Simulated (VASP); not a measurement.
Input of a VASP 6.6.1 run:

INCAR

```
ALGO     = All            # electronic algorithm
EDIFF    = 1E-6           # SCF threshold, eV
ENCUT    = 690            # plane-wave cutoff, eV
GGA      = PE             # functional
GGA_COMPAT= F            
ISEARCH  = 1            
ISIF     = 2              # what is computed and relaxed
ISMEAR   = -1             # smearing method
KPAR     = 4            
LASPH    = T              # aspherical terms in the spheres
LCHARG   = F              # write CHGCAR
LMAXMIX  = 6              # l up to which the mixer works
LREAL    = F              # projectors in reciprocal space
LWAVE    = F              # write WAVECAR
NBANDS   = 14             # bands
NELM     = 300            # most SCF steps
PREC     = Accurate       # precision mode
SIGMA    = 0.05           # smearing width, eV
```

File KPOINTS:

```
k-points
0
Gamma
  10 10 10
```

POSCAR

```
Eu
1.0
   -2.3333061070      2.3333061070      2.3333061070
    2.3333061070     -2.3333061070      2.3333061070
    2.3333061070      2.3333061070     -2.3333061070
Eu
1
Direct
    0.0000000000      0.0000000000      0.0000000000
```

Potentials or basis: VASP PAW PBE potentials, release 64 (Eu).

The run is started by

```bash
$ cat potpaw_PBE.64/Eu/POTCAR > POTCAR
$ mpirun -np 4 vasp_std > vasp.out
```

Problem. What does it give for the band gap on the k mesh?

Solution. Zero (an odd number of electrons rules out a gap without spin polarisation).

Problem. Estimate the pressure.

Solution. -4.7 GPa.

Caveat: the cell stands under tension; spin-orbit coupling is left out, which moves the levels of the heavy elements; semilocal functionals describe open f shells poorly, which spoils levels, moments and volumes. Spin polarisation is off, so any magnetic state and its effect on volume and gap are missing.

Timing: the PBE single point behind this needed 1.8 min on 4 MPI ranks of Intel Xeon Platinum 8259CL (Skylake/Cascade Lake). The host was shared, so the time is rough.
